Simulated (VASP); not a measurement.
Write the native input for VASP 6.6.1 that does the following.

```yaml
Task: single point
Functional: PBE
Potentials_or_basis: VASP PAW PBE potentials, release 64 (Mg, O)
Cutoff: 520 eV
k_mesh: 8 × 8 × 8
Occupations: gaussian, width 0.02 eV
Spin: no spin polarisation
Dipole_correction: no
Further_INCAR_settings: ALGO = Normal; EDIFF = 1e-06; NBANDS = 23
```

The structure of MgO2 lies in POSCAR:

```
MgO2
1.0
   -2.1954481620      2.1954481620      2.6980514580
    2.1954481620     -2.1954481620      2.6980514580
    2.1954481620      2.1954481620     -2.6980514580
Mg O
2 4
Direct
    0.2500000000      0.2500000000      0.0000000000
    0.7500000000      0.7500000000      0.0000000000
    0.1201985330      0.6201985330      0.7403970659
    0.6201985330      0.8798014670      0.5000000000
    0.8798014670      0.3798014670      0.2596029341
    0.3798014670      0.1201985330      0.5000000000
```

This cell differs from its parent crystal: volume scaled by 0.97, then relaxed in part.

One way to write it, as run:

INCAR

```
SYSTEM = MgO2
  PREC = Accurate
  ENCUT = 520
  EDIFF = 1E-6
  ISMEAR = 0
  SIGMA = 0.02
  LREAL = .False.
  LASPH = .True.
  NELM = 100
  ALGO = Normal
  ISIF = 2
  LWAVE = .False.
  LCHARG = .False.
  GGA = PE
  NBANDS = 23
```

KPOINTS

```
regular mesh
0
Gamma
  8 8 8
  0 0 0
```

Potentials or basis: VASP PAW PBE potentials, release 64 (Mg, O).

Command:

```sh
$ cat potpaw_PBE.64/Mg/POTCAR potpaw_PBE.64/O/POTCAR > POTCAR
$ mpirun -np 1 vasp_std > vasp.out
```

It gave:

- Pressure: 4.1 GPa
- Largest force: 0.177 eV/Å
- Band gap on the k mesh: 2.78 eV, indirect (least direct gap 3.65 eV)

Run time: 62 s on 1 thread of Intel(R) Xeon(R) Platinum 8259CL CPU @ 2.50GHz (Skylake/Cascade Lake), on a shared host, peak memory 0.2 GiB.
